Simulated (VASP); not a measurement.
Write the native input for VASP 6.6.1 that does the following.

- Task: relaxation of cell and atoms
- Functional: PBE
- Potentials or basis: VASP PAW PBE potentials, release 64 (Ta_pv, Si)
- Cutoff: 600 eV
- k mesh: 6 × 6 × 6
- Occupations: gaussian, width 0.1 eV
- Spin: no spin polarisation
- Dipole correction: no
- Further INCAR settings: ALGO = Normal; EDIFF = 1e-06; IBRION = 2; EDIFFG = -0.04; NSW = 90; ISIF = 3

The structure of TaSi6 lies in POSCAR:

```
TaSi6
1.0
    2.3852650100      1.3771334000      6.8164625500
   -2.3852650100      1.3771334000      6.8164625500
    0.0000000000     -2.7542668000      6.8164625500
Ta Si
1 6
Direct
    0.0000000000      0.0000000000      0.0000000000
    0.2857142900      0.2857142900      0.2857142900
    0.5714285700      0.5714285700      0.5714285700
    0.8571428600      0.8571428600      0.8571428600
    0.1428571400      0.1428571400      0.1428571400
    0.4285714300      0.4285714300      0.4285714300
    0.7142857100      0.7142857100      0.7142857100
```

These files were run (other wordings do the same):

INCAR

```
  ALGO = Normal
  EDIFF = 1E-6
  EDIFFG = -0.04
  ENCUT = 600
  GGA = PE
  IBRION = 2
  ISIF = 3
  ISMEAR = 0
  LASPH = True
  LCHARG = False
  LREAL = False
  LWAVE = False
  NELM = 100
  NSW = 90
  PREC = Accurate
  SIGMA = 0.1
```

KPOINTS

```
k-points
0
Gamma
  6 6 6
```

Potentials or basis: VASP PAW PBE potentials, release 64 (Ta_pv, Si).

Command:

```bash
$ cat potpaw_PBE.64/Ta_pv/POTCAR potpaw_PBE.64/Si/POTCAR > POTCAR
$ mpirun -np 1 vasp_std > vasp.out
```

Results of the run:

```json
{
  "Relaxed volume": "15.19 Å³/atom",
  "Relaxed cell": "a = 6.883 Å, b = 6.883 Å, c = 6.883 Å, α = 37.10°, β = 37.10°, γ = 37.10°",
  "Space group after relaxing (to 0.1 Å)": "R-3m (No. 166)",
  "Energy gained by relaxing": "310.1 meV/atom",
  "Ionic steps": "16",
  "Pressure after relaxing": "-0.2 GPa",
  "Largest force after relaxing": "0.031 eV/Å"
}
```

Caveat: the volume moved by over 15 % at a fixed basis, so the end points are rough; the highest band is partly filled, so the run has too few bands.

It took 33 min on 1 thread of Intel(R) Xeon(R) Platinum 8488C (Sapphire Rapids), with other jobs on the host, peak memory 0.61 GiB.
